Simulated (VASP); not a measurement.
# Al (I4mm) in VASP: settings compared

Aim: see how the results for Al move with the level of theory and the settings. Levels: RPBE+D3(BJ), revPBE+D3(BJ). Tasks: single point.

Everything below comes from runs of VASP 6.6.1. Logs are shortened: lines on timing, memory, paths and dates and some standing lists are left out, and cuts for length are marked.

## (1) The cell of the first run

It takes space group I4mm (No. 107, tetragonal). Conventional cell: a = 5.632 Å, b = 5.632 Å, c = 7.965 Å, α = 90.00°, β = 90.00°, γ = 90.00°. Al (site symmetry 4mm) has 12 Al at 2.79 to 2.84 Å within 3.7 Å. Al (site symmetry m) has 12 Al at 2.79 to 2.84 Å within 3.7 Å. Within 3.7 Å of Al (site symmetry 2mm) lie 12 Al at 2.82 Å. Within 3.7 Å of Al (site symmetry 4mm) lie 12 Al at 2.82 Å.

## (2) Single point, RPBE+D3(BJ)

Input file INCAR:

```
PREC     = Accurate       # precision mode
ENCUT    = 500            # plane-wave cutoff, eV
EDIFF    = 1E-6           # SCF threshold, eV
ISMEAR   = 0              # smearing method
SIGMA    = 0.15           # smearing width, eV
LREAL    = False          # projectors in reciprocal space
LASPH    = True           # aspherical terms in the spheres
NELM     = 120            # most SCF steps
ALGO     = Normal         # electronic algorithm
ISIF     = 2              # what is computed and relaxed
LWAVE    = False          # write WAVECAR
LCHARG   = True           # write CHGCAR
GGA      = RP             # functional
IVDW     = 12             # dispersion correction
LELF     = True           # ELF
LVHAR    = True         
NBANDS   = 22             # bands
GGA_COMPAT= False
```

Input file KPOINTS:

```
Automatic mesh
0
Gamma
  14 14 14
```

Input file POSCAR:

```
Al
1.0
   -3.9827256583      3.9827256583      0.0000000000
   -3.9827256583      0.0000000000      3.9827256583
    0.0000000000      3.9827256583      3.9827256583
Al
8
Direct
    0.0041805541     -0.0041805541      0.0041805541
    0.5000000000      0.0000000000      0.0000000000
    0.0000000000      0.5000000000      0.0000000000
    0.0000000000      0.0000000000      0.5000000000
    0.5000000000      0.5000000000      0.0000000000
    0.5000000000      0.0000000000      0.5000000000
    0.0000000000      0.5000000000      0.5000000000
    0.5000000000      0.5000000000      0.5000000000
```

Potentials or basis: VASP PAW PBE potentials, release 64 (Al).

Command:

```sh
cat potpaw_PBE.64/Al/POTCAR > POTCAR
mpirun -np 1 vasp_std > vasp.out
```

OUTCAR:

```text
PREC = Accurate
   ENCUT = 500
   EDIFF = 1E-6
   ISMEAR = 0
   LREAL = False
   LASPH = True
   NELM = 120
   ISIF = 2
   GGA = RP
   IVDW = 12
 IVDW          = 12

 ion  position               nearest neighbor table
   1  0.004  0.996  0.004-   2 2.79   4 2.79   5 2.79   7 2.79   3 2.82   3 2.82   6 2.82   6 2.82
                             7 2.84   5 2.84   2 2.84   4 2.84
   2  0.500  0.000  0.000-   1 2.79   5 2.82   6 2.82   4 2.82   6 2.82   8 2.82   3 2.82   5 2.82
                             8 2.82   3 2.82   4 2.82   1 2.84
   3  0.000  0.500  0.000-   5 2.82   7 2.82   4 2.82   7 2.82   8 2.82   2 2.82   4 2.82   2 2.82
                             5 2.82   8 2.82   1 2.82   1 2.82
   4  0.000  0.000  0.500-   1 2.79   6 2.82   7 2.82   2 2.82   3 2.82   3 2.82   7 2.82   8 2.82
                             2 2.82   6 2.82   8 2.82   1 2.84
   5  0.500  0.500  0.000-   1 2.79   2 2.82   3 2.82   8 2.82   6 2.82   7 2.82   8 2.82   2 2.82
                             6 2.82   3 2.82   7 2.82   1 2.84
   6  0.500  0.000  0.500-   2 2.82   4 2.82   8 2.82   2 2.82   5 2.82   5 2.82   7 2.82   8 2.82
                             4 2.82   7 2.82   1 2.82   1 2.82
   7  0.000  0.500  0.500-   1 2.79   3 2.82   4 2.82   8 2.82   3 2.82   5 2.82   4 2.82   6 2.82
                             5 2.82   6 2.82   8 2.82   1 2.84
   8  0.500  0.500  0.500-   5 2.82   6 2.82   7 2.82   2 2.82   3 2.82   5 2.82   2 2.82   4 2.82
                             6 2.82   3 2.82   4 2.82   7 2.82

  LATTYP: Found a face centered cubic cell.
 ALAT       =     7.9654513166

  Lattice vectors:

 A1 = (  -3.9827256583,   3.9827256583,   0.0000000000)
 A2 = (  -3.9827256583,   0.0000000000,   3.9827256583)
 A3 = (   0.0000000000,   3.9827256583,   3.9827256583)

Analysis of symmetry for initial positions (statically):
=====================================================================
 Subroutine PRICEL returns:
 Original cell was already a primitive cell.

 Routine SETGRP: Setting up the symmetry group for a
 face centered cubic supercell.

 Subroutine GETGRP returns: Found  8 space group operations
 (whereof  8 operations were pure point group operations)
 out of a pool of 48 trial point group operations.

The static configuration has the point symmetry C_4v.

Analysis of symmetry for dynamics (positions and initial velocities):
=====================================================================
 Subroutine PRICEL returns:
 Original cell was already a primitive cell.

 Routine SETGRP: Setting up the symmetry group for a
 face centered cubic supercell.

 Subroutine GETGRP returns: Found  8 space group operations
 (whereof  8 operations were pure point group operations)
 out of a pool of 48 trial point group operations.

The dynamic configuration has the point symmetry C_4v.

 Subroutine INISYM returns: Found  8 space group operations
 (whereof  8 operations are pure point group operations),
 and found     1 'primitive' translations

----------------------------------------------------------------------------------------

                                     Primitive cell

  volume of cell :     126.3488

  direct lattice vectors                    reciprocal lattice vectors
    -3.982725658  3.982725658  0.000000000    -0.125542165  0.125542165 -0.125542165
    -3.982725658  0.000000000  3.982725658    -0.125542165 -0.125542165  0.125542165
     0.000000000  3.982725658  3.982725658     0.125542165  0.125542165  0.125542165

  length of vectors
     5.632424641  5.632424641  5.632424641     0.217445408  0.217445408  0.217445408

  position of ions in fractional coordinates (direct lattice)
     0.004180554  0.995819446  0.004180554
     0.500000000  0.000000000  0.000000000
     0.000000000  0.500000000  0.000000000
     0.000000000  0.000000000  0.500000000
     0.500000000  0.500000000  0.000000000
     0.500000000  0.000000000  0.500000000
     0.000000000  0.500000000  0.500000000
     0.500000000  0.500000000  0.500000000

  ion indices of the primitive-cell ions
   primitive index   ion index
                 1           1
                 2           2
                 3           3
                 4           4
                 5           5
                 6           6
                 7           7
                 8           8

----------------------------------------------------------------------------------------

 KPOINTS: Automatic mesh

Automatic generation of k-mesh.
 Grid dimensions read from file:
 generate k-points for:   14   14   14

 Generating k-lattice:

  Cartesian coordinates                     Fractional coordinates (reciprocal lattice)
    -0.008967297  0.008967297 -0.008967297     0.071428571  0.000000000  0.000000000
    -0.008967297 -0.008967297  0.008967297     0.000000000  0.071428571  0.000000000
     0.008967297  0.008967297  0.008967297     0.000000000  0.000000000  0.071428571

  Length of vectors
     0.015531815  0.015531815  0.015531815

  Shift w.r.t. Gamma in fractional coordinates (k-lattice)
     0.000000000  0.000000000  0.000000000

 Subroutine IBZKPT returns following result:
 ===========================================

 Found    244 irreducible k-points:

 Following reciprocal coordinates:
            Coordinates               Weight
  0.000000  0.000000  0.000000      1.000000
  0.071429  0.000000  0.000000      8.000000
  0.142857  0.000000  0.000000      8.000000
  0.214286  0.000000  0.000000      8.000000
  0.285714  0.000000  0.000000      8.000000
  0.357143  0.000000  0.000000      8.000000
[... 16 lines left out ...]
 -0.428571  0.071429  0.000000     16.000000
  0.071429  0.000000 -0.428571      8.000000
 [... further k-points ...]
   k-points           NKPTS =    244   k-points in BZ     NKDIM =    244   number of bands    NBANDS=     22
   number of dos      NEDOS =    301   number of ions     NIONS =      8
   total plane-waves  NPLWV =  74088
   dimension x,y,z NGX =    42 NGY =   42 NGZ =   42
   dimension x,y,z NGXF=    84 NGYF=   84 NGZF=   84
   ions per type =               8
   NGX,Y,Z   is equivalent  to a cutoff of  12.40, 12.40, 12.40 a.u.
   NGXF,Y,Z  is equivalent  to a cutoff of  24.79, 24.79, 24.79 a.u.
 SYSTEM =  unknown system
   PREC   = accura    normal or accurate (medium, high low for compatibility)
   ISTART =      0    job   : 0-new  1-cont  2-samecut
   ICHARG =      2    charge: 1-file 2-atom 10-const
   ISPIN  =      1    spin polarized calculation?
   LNONCOLLINEAR =      F non collinear calculations
   LSORBIT =      F    spin-orbit coupling
   LASPH  =      T    aspherical Exc in radial PAW
   ENCUT  =  500.0 eV  36.75 Ry    6.06 a.u.  10.27 10.27 10.27*2*pi/ulx,y,z
   NELM   =    120;   NELMIN=  2; NELMDL= -5     # of ELM steps
   EDIFF  = 0.1E-05   stopping-criterion for ELM
   LREAL  =      F    real-space projection
   EDIFFG = 0.1E-04   stopping-criterion for IOM
   NSW    =      0    number of steps for IOM
   IBRION =     -1    ionic relax: 0-MD 1-quasi-New 2-CG
   NFREE  =      0    steps in history (QN), initial steepest desc. (CG)
   ISIF   =      2    stress and relaxation
   ISYM   =      2    0-nonsym 1-usesym 2-fastsym
   POTIM  = 0.5000    time-step for ionic-motion
   TEBEG  =    0.0;   TEEND  =   0.0 temperature during run
   PSTRESS=    0.0 pullay stress
   NELECT =      24.0000    total number of electrons
   NUPDOWN=      -1.0000    fix difference up-down
   EMIN   =  10.00;   EMAX   =-10.00  energy-range for DOS
   EFERMI =   0.00;   METHOD = LEGACY
   ISMEAR =     0;   SIGMA  =   0.15  broadening in eV -4-tet -1-fermi 0-gaus
   EFERMI_NEDOS =   21; number of points for ismear=-14 and -15
   IALGO  =     38    algorithm
   IMIX   =      4    mixing-type and parameters
     AMIX     =   0.40;   BMIX     =  1.00
     AMIX_MAG =   1.60;   BMIX_MAG =  1.00
  volume/ion in A,a.u.               =      15.79       106.58
  Fermi-wavevector in a.u.,A,eV,Ry     =   0.941069  1.778363 12.049470  0.885611
  Thomas-Fermi vector in A             =   2.068543
   LORBIT       =      0    0 simple, 1 ext, 2 COOP (PROOUT), +10 PAW based schemes
   GGA     = RP    functional components
   LHFCALC =     F    Hartree Fock is set to
   AEXX    =    0.0000 exact exchange contribution
   IVDW    =    12    specifies the selected vdW correction
   LEPSILON=     F    determine dielectric tensor
   LRPA    =     F    only Hartree local field effects (RPA)
 non-spin polarized calculation
 Gauss-broadening in eV      SIGMA  =   0.15
  energy-cutoff  :      500.00
  volume of cell :      126.35
 maximum number of plane-waves:      3250
 NGX is ok and might be reduce to    42

 number of electron      24.0000000 magnetization

 Free energy of the ion-electron system (eV)
  ---------------------------------------------------
  ext. energy  EPLUGINS =         0.00000000
  ---------------------------------------------------
  free energy    TOTEN  =       -27.95645496 eV

  energy without entropy =      -27.91856255  energy(sigma->0) =      -27.93750875

 E-fermi :   8.5674     XC(G=0): -10.2987

 val. band max:        8.5659728675   @ k =   0.2857   0.0714   0.5000
 cond. band min:       8.5716159124   @ k =   0.0714   0.5000   0.4286
 fundamental gap:      0.0056430449
 Fermi energy:         8.5673957238

 k-point     1 :       0.0000    0.0000    0.0000
  band No.  band energies     occupation
      1      -2.8844      2.00000
      2       3.7647      2.00000
      3       3.7680      2.00000
      4       3.7680      2.00000
      5       3.7687      2.00000
      6       4.1410      2.00000
[... 14 lines left out ...]
     21      14.3929      0.00000
     22      14.3935      0.00000

 k-point     2 :       0.0714    0.0000    0.0000
  band No.  band energies     occupation
      1      -2.8487      2.00000
      2       3.0125      2.00000
      3       3.6114      2.00000
      4       3.6189      2.00000
      5       3.6269      2.00000
      6       4.3492      2.00000
[... 14 lines left out ...]
     21      14.4228      0.00000
     22      14.8813      0.00000

 k-point     3 :       0.1429    0.0000    0.0000
  band No.  band energies     occupation
      1      -2.7415      2.00000
      2       2.1619      2.00000
      3       3.4167      2.00000
      4       3.4252      2.00000
      5       3.4339      2.00000
      6       4.7422      2.00000
[... 14 lines left out ...]
     21      14.5134      0.00000
     22      15.4340      0.00000
[... 476 lines left out ...]
 k-point    23 :      -0.4286    0.0714    0.0000
  band No.  band energies     occupation
      1      -1.4279      2.00000
      2      -0.7694      2.00000
      3       2.4681      2.00000
      4       3.0961      2.00000
      5       3.1086      2.00000
      6       3.7286      2.00000
[... 14 lines left out ...]
     21      13.0283      0.00000
     22      13.8833      0.00000

 k-point    24 :       0.0714    0.0000   -0.4286
  band No.  band energies     occupation
      1      -1.4279      2.00000
      2      -0.7695      2.00000
      3       2.4683      2.00000
      4       3.1019      2.00000
      5       3.1025      2.00000
      6       3.7344      2.00000
[... 14 lines left out ...]
     21      13.0280      0.00000
     22      13.8831      0.00000

 [... further k-points ...]

------------------------ aborting loop because EDIFF is reached ----------------------------------------

 Edisp (eV)  -14.92537

 E8    (eV) :    -9.9401

  FORCE on cell =-STRESS in cart. coord.  units (eV):
  Direction    XX          YY          ZZ          XY          YZ          ZX
  --------------------------------------------------------------------------------------
  -------------------------------------------------------------------------------------
  Total     -12.97570   -12.97424   -12.97570     0.00000     0.00000    -0.00000
  in kB    -164.53958  -164.52097  -164.53958     0.00000     0.00000    -0.00000
  external pressure =     -164.53 kB  Pullay stress =        0.00 kB

 VOLUME and BASIS-vectors are now :
 -----------------------------------------------------------------------------
  energy-cutoff  :      500.00
  volume of cell :      126.35
      direct lattice vectors                 reciprocal lattice vectors
    -3.982725658  3.982725658  0.000000000    -0.125542165  0.125542165 -0.125542165
    -3.982725658  0.000000000  3.982725658    -0.125542165 -0.125542165  0.125542165
     0.000000000  3.982725658  3.982725658     0.125542165  0.125542165  0.125542165

 POSITION                                       TOTAL-FORCE (eV/Angst)
 -----------------------------------------------------------------------------------
     -3.98273      0.03330      3.98273         0.000000     -0.207806      0.000000
     -1.99136      1.99136      0.00000        -0.057162      0.055375      0.000000
     -1.99136      0.00000      1.99136         0.000000     -0.007135      0.000000
      0.00000      1.99136      1.99136         0.000000      0.055375      0.057162
     -3.98273      1.99136      1.99136         0.000000      0.055375     -0.057162
     -1.99136      3.98273      1.99136         0.000000     -0.007135      0.000000
     -1.99136      1.99136      3.98273         0.057162      0.055375      0.000000
     -3.98273      3.98273      3.98273         0.000000      0.000576      0.000000
 -----------------------------------------------------------------------------------
    total drift:                               -0.000000      0.000002     -0.000000

  FREE ENERGIE OF THE ION-ELECTRON SYSTEM (eV)
  ---------------------------------------------------
  free  energy   TOTEN  =       -42.8818212169 eV

  energy  without entropy=      -42.8439288098  energy(sigma->0) =      -42.86287501
```

Run time: 9.8 min. Hardware: 1 thread of Oxide Virtual Turin-like, shared host; peak memory 0.54 GiB.

What came out:

| Item | Value |
| --- | --- |
| Free energy | -42.8818 eV |
| Pressure | -16.5 GPa |
| Largest force | 0.208 eV/Å |
| Band gap on the k mesh | zero (bands 12 and 13 overlap by 2.82 eV) |
| Dispersion energy per atom | -1.866 eV |

Forces on the atoms (eV/Å):
```
Al   0.000 -0.208  0.000
Al  -0.057  0.055  0.000
Al   0.000 -0.007  0.000
Al   0.000  0.055  0.057
Al   0.000  0.055 -0.057
Al   0.000 -0.007  0.000
Al   0.057  0.055  0.000
Al   0.000  0.001  0.000
```

Levels at points of the mesh, in eV from the Fermi level:
```tsv
k point	band 10	band 11	band 12	band 13	band 14	band 15
(0.00, 0.00, 0.00)	-3.05	-3.05	-3.05	-1.61	-1.61	-1.61
(0.50, 0.00, 0.00)	-0.79	-0.79	-0.78	-0.78	-0.77	3.51
(0.50, 0.50, 0.00)	-0.92	0.05	0.06	1.18	1.20	1.23
(0.50, 0.00, 0.50)	-0.90	0.05	0.06	1.22	1.22	1.22
```

Caveat: the cell stands under tension; the dispersion term is far too large for a dense solid, which distorts pressure and volume; the PAW data sets were made with another functional, which shifts forces and pressure a little.

## (3) Single point, revPBE+D3(BJ)

Input file INCAR:

```
SYSTEM = Al
ALGO = Normal
EDIFF = 1E-6
ENCUT = 500
GGA = RE
GGA_COMPAT = .False.
ISIF = 2
ISMEAR = 0
IVDW = 12
LASPH = .True.
LCHARG = .False.
LREAL = .False.
LWAVE = .False.
NBANDS = 22
NELM = 120
PREC = Accurate
SIGMA = 0.15
```

Input file KPOINTS:

```
k-points
0
Gamma
  14 14 14
  0 0 0
```

POSCAR: that of step 2 with these lines changed.

```diff
@@ -8,3 +8,3 @@
 Direct
-    0.0041805541     -0.0041805541      0.0041805541
+   -0.0083736624      0.0083736624     -0.0083736624
     0.5000000000      0.0000000000      0.0000000000
```

Potentials or basis: VASP PAW PBE potentials, release 64 (Al).

Command:

```sh
cat potpaw_PBE.64/Al/POTCAR > POTCAR
mpirun -np 1 vasp_std > vasp.out
```

Wall time 12 min (1 thread of Oxide Virtual Turin-like, shared host); peak memory 0.53 GiB.

The run converged. Its results:

```yaml
Free_energy: -33.6824 eV
Pressure: -2.3 GPa
Largest_force: 0.367 eV/Å
Band_gap_on_the_k_mesh: zero (bands 12 and 13 overlap by 2.83 eV)
Dispersion_energy_per_atom: -0.669 eV
```

Forces in eV/Å, atoms in the order of the input:
```
Al   0.000  0.367  0.000
Al   0.112 -0.099  0.000
Al   0.000  0.022  0.000
Al   0.000 -0.099 -0.112
Al   0.000 -0.099  0.112
Al   0.000  0.022  0.000
Al  -0.112 -0.099  0.000
Al   0.000 -0.015  0.000
```

Levels at points of the mesh, in eV from the Fermi level:
```
           k point  band 10  band 11  band 12  band 13  band 14  band 15
(0.00, 0.00, 0.00)    -3.05    -3.05    -3.04    -1.61    -1.61    -1.61
(0.50, 0.00, 0.00)    -0.80    -0.79    -0.78    -0.77    -0.75     3.50
(0.50, 0.50, 0.00)    -0.92     0.06     0.06     1.14     1.19     1.25
(0.50, 0.00, 0.50)    -0.87     0.06     0.06     1.22     1.22     1.22
```

Caveat: the PAW data sets were made with another functional, which shifts forces and pressure a little.
